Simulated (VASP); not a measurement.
Here is a VASP 6.6.1 calculation.

Contents of INCAR:

```
PREC = Accurate
ENCUT = 600
EDIFF = 1E-6
ISMEAR = 1
SIGMA = 0.15
LREAL = F
LASPH = T
NELM = 120
ALGO = Normal
ISIF = 2
LWAVE = F
LCHARG = T
GGA = CA
LELF = T
LVHAR = T
NBANDS = 20
GGA_COMPAT = F
```

Contents of KPOINTS:

```
Automatic mesh
0
Gamma
  4 4 4
```

File POSCAR:

```
Y2C
1.0
    1.8124150000      1.0463980000      5.9880000000
   -1.8124150000      1.0463980000      5.9880000000
    0.0000000000     -2.0927970000      5.9880000000
Y C
2 1
Direct
    0.2579300000      0.2579300000      0.2579300000
    0.7420700000      0.7420700000      0.7420700000
    0.0000000000      0.0000000000      0.0000000000
```

Potentials or basis: VASP PAW LDA potentials, release 64 (Y_sv, C).

The run is started by

```console
$ cat potpaw_LDA.64/Y_sv/POTCAR potpaw_LDA.64/C/POTCAR > POTCAR
$ mpirun -np 1 vasp_std > vasp.out
```

Question: Predict the pressure.

Answer: -5.5 GPa.

Question: Predict the band gap on the k mesh.

Answer: Zero (bands 13 and 14 overlap by 0.07 eV).

Forces in eV/Å, atoms in the order of the input:
```
Y    0.000  0.000  0.760
Y    0.000  0.000 -0.760
C    0.000  0.000  0.000
```

Caveat: the k points lie up to 0.51 Å⁻¹ apart.

Timing: the LDA single point behind this (3 atoms in its input) took 2 min of wall time on one MPI rank of Intel Xeon 8481C. The host was shared with other jobs, which can slow a run.
